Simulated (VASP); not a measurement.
# CO: single point with LDA

The system is CO.

```
C O
1.0
     4.17115    0.00000    0.00000
     0.00000    6.29883    0.00000
     0.00000    0.00000    7.94885
C O
4 4
Direct
  0.54794 0.49629 0.60233
  0.04794 0.00371 0.39767
  0.45206 0.99629 0.89767
  0.95206 0.50371 0.10233
  0.93925 0.96827 0.52672
  0.43925 0.53173 0.47328
  0.06075 0.46827 0.97328
  0.56075 0.03173 0.02672
```

* Program: VASP 6.6.1
* Task: single point
* Functional: LDA
* Potentials or basis: VASP PAW LDA potentials, release 64 (C, O)
* Cutoff: 600 eV
* k mesh: 4 × 3 × 2
* Occupations: gaussian, width 0.01 eV
* Spin: no spin polarisation
* Dipole correction: no
* Further INCAR settings: ALGO = Normal; EDIFF = 1e-06; NBANDS = 30

* Pressure: -1.8 GPa
* Largest force: 0.937 eV/Å
* Band gap on the k mesh: 5.70 eV (least direct gap 5.81 eV)

Forces on the atoms (eV/Å):
```
C   -0.354  0.182 -0.830
C   -0.354 -0.182  0.830
C    0.354  0.182  0.830
C    0.354 -0.182 -0.830
O    0.347  0.174 -0.853
O    0.347 -0.174  0.853
O   -0.347  0.174  0.853
O   -0.347 -0.174 -0.853
```

Stress tensor (GPa, compression positive):
```
-1.13  0.00  0.00
 0.00 -0.86  0.00
 0.00  0.00 -3.44
```

Levels at points of the mesh, in eV from the valence-band top:
| k point | band 18 | band 19 | band 20 | band 21 | band 22 | band 23 |
| --- | --- | --- | --- | --- | --- | --- |
| (0.00, 0.00, 0.00) | -0.19 | -0.13 | -0.10 | 5.70 | 6.29 | 6.38 |
| (0.50, 0.00, 0.00) | -0.32 | 0.00 | 0.00 | 6.15 | 6.15 | 6.24 |
| (0.00, 0.00, 0.50) | -0.58 | -0.08 | -0.08 | 5.98 | 5.98 | 6.50 |
| (0.50, 0.00, 0.50) | -0.33 | -0.01 | -0.01 | 6.21 | 6.21 | 6.32 |

Wall time 87 s on 1 thread of Intel Xeon 8481C, on a shared host, peak memory 0.28 GiB.

A k mesh can miss the band edges.
